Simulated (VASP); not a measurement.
# Be24N in VASP: a series of runs

The runs below take Be24N through single point, with PBE.

Program: VASP 6.6.1. These are calculated values, not measurements. Logs are shortened: lines on timing, memory, paths and dates and some standing lists are left out, and cuts for length are marked.

## 1. The cell of the first run

The cell holds a slab with vacuum, 25 atoms: a = 4.525 Å, b = 7.134 Å, c = 19.869 Å, α = 90.00°, β = 90.00°, γ = 90.00°.

## 2. Single point, PBE

INCAR reads:

```
SYSTEM = Be24N
PREC = Accurate ; ENCUT = 520
EDIFF = 1E-7 ; ISMEAR = 0
SIGMA = 0.1 ; LREAL = Auto
LASPH = .TRUE. ; NELM = 60
ALGO = Normal ; ISIF = 2
LWAVE = .FALSE. ; LCHARG = .FALSE.
LDIPOL = .TRUE. ; IDIPOL = 3
DIPOL = 0.5 0.5 0.320 ; GGA = PE
NBANDS = 44
```

KPOINTS reads:

```
regular mesh
0
G
  6 4 1
  0 0 0
```

POSCAR reads:

```
Be24N
1.0
    4.5254381414      0.0000000000      0.0000000000
    0.0000000000      7.1336190818      0.0000000000
    0.0000000000      0.0000000000     19.8685529820
Be N
24 1
Direct
    0.0000000000      0.3750000000      0.2013231665
    0.0000000000      0.8750000000      0.2013231665
    0.5000000000      0.3750000000      0.2013231665
    0.5000000000      0.8750000000      0.2013231665
    0.2500000000      0.1250000000      0.2341987732
    0.2500000000      0.6250000000      0.2341987732
    0.7500000000      0.1250000000      0.2341987732
    0.7500000000      0.6250000000      0.2341987732
    0.2500000000      0.3750000000      0.2999499864
    0.2500000000      0.8750000000      0.2999499864
    0.7500000000      0.3750000000      0.2999499864
    0.7500000000      0.8750000000      0.2999499864
    0.0000000000      0.1250000000      0.3268353587
    0.0000000000      0.6250000000      0.3268353587
    0.5000000000      0.1250000000      0.3268353587
    0.5000000000      0.6250000000      0.3268353587
    0.0000000000      0.3750000000      0.3993099160
    0.0000000000      0.8750000000      0.3993099160
    0.5000000000      0.3750000000      0.3993099160
    0.5000000000      0.8750000000      0.3993099160
    0.2500000000      0.1250000000      0.4211958963
    0.2500000000      0.6250000000      0.4211958963
    0.7500000000      0.1250000000      0.4211958963
    0.7500000000      0.6250000000      0.4211958963
    0.2500000000      0.2500000000      0.4785701174
```

Potentials or basis: VASP PAW PBE potentials, release 64 (Be, N).

Started as:

```console
cat potpaw_PBE.64/Be/POTCAR potpaw_PBE.64/N/POTCAR > POTCAR
mpirun -np 1 vasp_std > vasp.out
```

OUTCAR:

```text
SYSTEM = Be24N
   PREC = Accurate
   ENCUT = 520
   EDIFF = 1E-7
   ISMEAR = 0
   LREAL = Auto
   LASPH = .TRUE.
   NELM = 60
   ISIF = 2
   GGA = PE

 ion  position               nearest neighbor table
   1  0.000  0.375  0.201-   5 2.21   6 2.21   7 2.21   8 2.21   9 2.26  11 2.26   3 2.26   3 2.26

   2  0.000  0.875  0.201-   5 2.21   6 2.21   7 2.21   8 2.21  10 2.26  12 2.26   4 2.26   4 2.26

   3  0.500  0.375  0.201-   5 2.21   6 2.21   7 2.21   8 2.21   9 2.26  11 2.26   1 2.26   1 2.26
[... 39 lines left out ...]
  23  0.750  0.125  0.421-  17 2.16  18 2.16  19 2.16  20 2.16  13 2.19  15 2.19  21 2.26  21 2.26

  24  0.750  0.625  0.421-  17 2.16  18 2.16  19 2.16  20 2.16  14 2.19  16 2.19  22 2.26  22 2.26

  25  0.250  0.250  0.479-  21 1.45

  LATTYP: Found a simple orthorhombic cell.
 ALAT       =     4.5254381414
 B/A-ratio  =     1.5763377730
 C/A-ratio  =     4.3904153280

  Lattice vectors:

 A1 = (   4.5254381414,   0.0000000000,   0.0000000000)
 A2 = (   0.0000000000,   7.1336190818,   0.0000000000)
 A3 = (   0.0000000000,   0.0000000000,  19.8685529820)

Analysis of symmetry for initial positions (statically):
=====================================================================
 Subroutine PRICEL returns:
 Original cell was already a primitive cell.

 Routine SETGRP: Setting up the symmetry group for a
 simple orthorhombic supercell.

 Subroutine GETGRP returns: Found  2 space group operations
 (whereof  1 operations were pure point group operations)
 out of a pool of  8 trial point group operations.

The static configuration has the point symmetry C_1 .
 The point group associated with its full space group is C_1h.

Analysis of symmetry for dynamics (positions and initial velocities):
=====================================================================
 Subroutine PRICEL returns:
 Original cell was already a primitive cell.

 Routine SETGRP: Setting up the symmetry group for a
 simple orthorhombic supercell.

 Subroutine GETGRP returns: Found  2 space group operations
 (whereof  1 operations were pure point group operations)
 out of a pool of  8 trial point group operations.

The dynamic configuration has the point symmetry C_1 .
 The point group associated with its full space group is C_1h.

 Subroutine INISYM returns: Found  2 space group operations
 (whereof  1 operations are pure point group operations),
 and found     1 'primitive' translations

----------------------------------------------------------------------------------------

                                     Primitive cell

  volume of cell :     641.4116

  direct lattice vectors                    reciprocal lattice vectors
     4.525438141  0.000000000  0.000000000     0.220973079  0.000000000  0.000000000
     0.000000000  7.133619082  0.000000000     0.000000000  0.140181300  0.000000000
     0.000000000  0.000000000 19.868552982     0.000000000  0.000000000  0.050330792

  length of vectors
     4.525438141  7.133619082 19.868552982     0.220973079  0.140181300  0.050330792

  position of ions in fractional coordinates (direct lattice)
     0.000000000  0.375000000  0.201323167
     0.000000000  0.875000000  0.201323167
     0.500000000  0.375000000  0.201323167
     0.500000000  0.875000000  0.201323167
     0.250000000  0.125000000  0.234198773
     0.250000000  0.625000000  0.234198773
[... 17 lines left out ...]
     0.750000000  0.625000000  0.421195896
     0.250000000  0.250000000  0.478570117

  ion indices of the primitive-cell ions
   primitive index   ion index
                 1           1
                 2           2
                 3           3
                 4           4
                 5           5
                 6           6
[... 17 lines left out ...]
                24          24
                25          25

----------------------------------------------------------------------------------------

 KPOINTS: regular mesh

Automatic generation of k-mesh.
 Grid dimensions read from file:
 generate k-points for:    6    4    1

 Generating k-lattice:

  Cartesian coordinates                     Fractional coordinates (reciprocal lattice)
     0.036828847  0.000000000  0.000000000     0.166666667  0.000000000  0.000000000
     0.000000000  0.035045325  0.000000000     0.000000000  0.250000000  0.000000000
     0.000000000  0.000000000  0.050330792     0.000000000  0.000000000  1.000000000

  Length of vectors
     0.036828847  0.035045325  0.050330792

  Shift w.r.t. Gamma in fractional coordinates (k-lattice)
     0.000000000  0.000000000  0.000000000

 Subroutine IBZKPT returns following result:
 ===========================================

 Found     12 irreducible k-points:

 Following reciprocal coordinates:
            Coordinates               Weight
  0.000000  0.000000  0.000000      1.000000
  0.166667  0.000000  0.000000      2.000000
  0.333333  0.000000  0.000000      2.000000
  0.500000  0.000000  0.000000      1.000000
  0.000000  0.250000  0.000000      2.000000
  0.166667  0.250000  0.000000      4.000000
  0.333333  0.250000  0.000000      4.000000
  0.500000  0.250000  0.000000      2.000000
  0.000000  0.500000  0.000000      1.000000
  0.166667  0.500000  0.000000      2.000000
  0.333333  0.500000  0.000000      2.000000
  0.500000  0.500000  0.000000      1.000000
   k-points           NKPTS =     12   k-points in BZ     NKDIM =     12   number of bands    NBANDS=     44
   number of dos      NEDOS =    301   number of ions     NIONS =     25
   total plane-waves  NPLWV = 291600
   dimension x,y,z NGX =    36 NGY =   54 NGZ =  150
   dimension x,y,z NGXF=    72 NGYF=  108 NGZF=  300
   ions per type =              24   1
   NGX,Y,Z   is equivalent  to a cutoff of  13.22, 12.58, 12.55 a.u.
   NGXF,Y,Z  is equivalent  to a cutoff of  26.45, 25.17, 25.10 a.u.
 SYSTEM =  Be24N
   PREC   = accura    normal or accurate (medium, high low for compatibility)
   ISTART =      0    job   : 0-new  1-cont  2-samecut
   ICHARG =      2    charge: 1-file 2-atom 10-const
   ISPIN  =      1    spin polarized calculation?
   LNONCOLLINEAR =      F non collinear calculations
   LSORBIT =      F    spin-orbit coupling
   LASPH  =      T    aspherical Exc in radial PAW
   ENCUT  =  520.0 eV  38.22 Ry    6.18 a.u.   8.41 13.26 36.94*2*pi/ulx,y,z
   NELM   =     60;   NELMIN=  2; NELMDL= -5     # of ELM steps
   EDIFF  = 0.1E-06   stopping-criterion for ELM
   LREAL  =      T    real-space projection
   EDIFFG = 0.1E-05   stopping-criterion for IOM
   NSW    =      0    number of steps for IOM
   IBRION =     -1    ionic relax: 0-MD 1-quasi-New 2-CG
   NFREE  =      0    steps in history (QN), initial steepest desc. (CG)
   ISIF   =      2    stress and relaxation
   ISYM   =      2    0-nonsym 1-usesym 2-fastsym
   POTIM  = 0.5000    time-step for ionic-motion
   TEBEG  =    0.0;   TEEND  =   0.0 temperature during run
   PSTRESS=    0.0 pullay stress
   NELECT =      53.0000    total number of electrons
   NUPDOWN=      -1.0000    fix difference up-down
   EMIN   =  10.00;   EMAX   =-10.00  energy-range for DOS
   EFERMI =   0.00;   METHOD = LEGACY
   ISMEAR =     0;   SIGMA  =   0.10  broadening in eV -4-tet -1-fermi 0-gaus
   EFERMI_NEDOS =   21; number of points for ismear=-14 and -15
   IALGO  =     38    algorithm
   IMIX   =      4    mixing-type and parameters
     AMIX     =   0.40;   BMIX     =  1.00
     AMIX_MAG =   1.60;   BMIX_MAG =  1.00
  volume/ion in A,a.u.               =      25.66       173.14
  Fermi-wavevector in a.u.,A,eV,Ry     =   0.713052  1.347473  6.917789  0.508443
  Thomas-Fermi vector in A             =   1.800589
   LORBIT       =      0    0 simple, 1 ext, 2 COOP (PROOUT), +10 PAW based schemes
   GGA     = PE    functional components
   LHFCALC =     F    Hartree Fock is set to
   AEXX    =    0.0000 exact exchange contribution
   IVDW    =     0    specifies the selected vdW correction
   LEPSILON=     F    determine dielectric tensor
   LRPA    =     F    only Hartree local field effects (RPA)
 non-spin polarized calculation
 Gauss-broadening in eV      SIGMA  =   0.10
  energy-cutoff  :      520.00
  volume of cell :      641.41
 maximum number of plane-waves:     17327
 NGX is ok and might be reduce to    36

 dipolmoment           0.000000      0.000000     -0.054774 electrons x Angstroem

 number of electron      53.0000001 magnetization

 dipolmoment           0.000000      0.000000      0.244855 electrons x Angstroem

 Free energy of the ion-electron system (eV)
  ---------------------------------------------------
  ext. energy  EPLUGINS =         0.00000000
  ---------------------------------------------------
  free energy    TOTEN  =       -89.50182317 eV

  energy without entropy =      -89.46554977  energy(sigma->0) =      -89.48368647

 E-fermi :  -1.5332     XC(G=0):  -4.2208

 val. band max:       -1.5469038864   @ k =   0.5000   0.2500   0.0000
 cond. band min:      -1.5234154834   @ k =   0.1667   0.0000   0.0000
 fundamental gap:      0.0234884030
 Fermi energy:        -1.5331772514

 k-point     1 :       0.0000    0.0000    0.0000
  band No.  band energies     occupation
      1     -15.0798      2.00000
      2     -11.8229      2.00000
      3      -9.7614      2.00000
      4      -9.6942      2.00000
      5      -9.6230      2.00000
      6      -7.6918      2.00000
[... 481 lines left out ...]
     37       2.9032      0.00000
     38       3.0088      0.00000
 [bands above 38 left out]

------------------------ aborting loop because EDIFF is reached ----------------------------------------

 vacuum level on the upper side and lower side of the slab       (xc-potential included)         0.657        -0.679

  FORCE on cell =-STRESS in cart. coord.  units (eV):
  Direction    XX          YY          ZZ          XY          YZ          ZX
  --------------------------------------------------------------------------------------
  -------------------------------------------------------------------------------------
  Total       -2.1412321     -3.1007262      0.5065707      0.0000000      5.4858764      0.0000000
  in kB       -5.3485681     -7.7452817      1.2653593      0.0000000     13.7031313      0.0000000
  external PRESSURE =      -3.9428302 kB  Pullay stress =       0.0000000 kB

 VOLUME and BASIS-vectors are now :
 -----------------------------------------------------------------------------
  energy-cutoff  :      520.00
  volume of cell :      641.41
      direct lattice vectors                 reciprocal lattice vectors
     4.525438141  0.000000000  0.000000000     0.220973079  0.000000000  0.000000000
     0.000000000  7.133619082  0.000000000     0.000000000  0.140181300  0.000000000
     0.000000000  0.000000000 19.868552982     0.000000000  0.000000000  0.050330792

 POSITION                                       TOTAL-FORCE (eV/Angst)
 -----------------------------------------------------------------------------------
      0.00000      2.67511      4.00000        -0.030769      0.036004      0.427196
      0.00000      6.24192      4.00000         0.031319     -0.027038      0.442339
      2.26272      2.67511      4.00000         0.030769      0.036004      0.427196
      2.26272      6.24192      4.00000        -0.031319     -0.027038      0.442339
      1.13136      0.89170      4.65319         0.000000     -0.038370     -0.670175
      1.13136      4.45851      4.65319         0.000000     -0.032589     -0.588391
[... 17 lines left out ...]
      3.39408      4.45851      8.36855         0.000000      0.105253      0.034036
      1.13136      1.78340      9.50850         0.000000      3.356483      0.000726
 -----------------------------------------------------------------------------------
    total drift:                               -0.000000      0.000020      0.002195

  FREE ENERGIE OF THE ION-ELECTRON SYSTEM (eV)
  ---------------------------------------------------
  free  energy   TOTEN  =       -89.5018231674 eV

  energy  without entropy=      -89.4655497681  energy(sigma->0) =      -89.48368647

 vacuum level on the upper side and lower side of the slab         4.316         2.937
```

Wall time 18 min (1 thread of Intel Xeon Platinum 8488C (Sapphire Rapids), shared host); peak memory 0.69 GiB.

Results:

```
Free energy            : -89.5018 eV
Largest force          : 3.356 eV/Å
Band gap on the k mesh : zero (an odd number of electrons rules out a gap without spin polarisation)
```

Forces in eV/Å, atoms in the order of the input:
```
Be  -0.031  0.036  0.427
Be   0.031 -0.027  0.442
Be   0.031  0.036  0.427
Be  -0.031 -0.027  0.442
Be   0.000 -0.038 -0.670
Be   0.000 -0.033 -0.588
Be   0.000  0.089 -0.745
Be   0.000 -0.112 -0.625
Be   0.000 -0.070  0.013
Be   0.000 -0.062  0.100
Be   0.000 -0.254  0.192
Be   0.000  0.056  0.183
Be  -0.030 -0.026 -0.144
Be   0.081  0.016  0.100
Be   0.030 -0.026 -0.144
Be  -0.081  0.016  0.100
Be   0.340 -0.334  0.843
Be  -0.113 -0.304 -0.113
Be  -0.340 -0.334  0.843
Be   0.113 -0.304 -0.113
Be   0.000 -2.202 -1.633
Be   0.000  0.306  0.242
Be   0.000  0.136  0.383
Be   0.000  0.105  0.034
N    0.000  3.356  0.001
```

(Part 1 of 2 ends here.)

The gap in the log of VASP goes by the Fermi energy; the results here count the filled bands.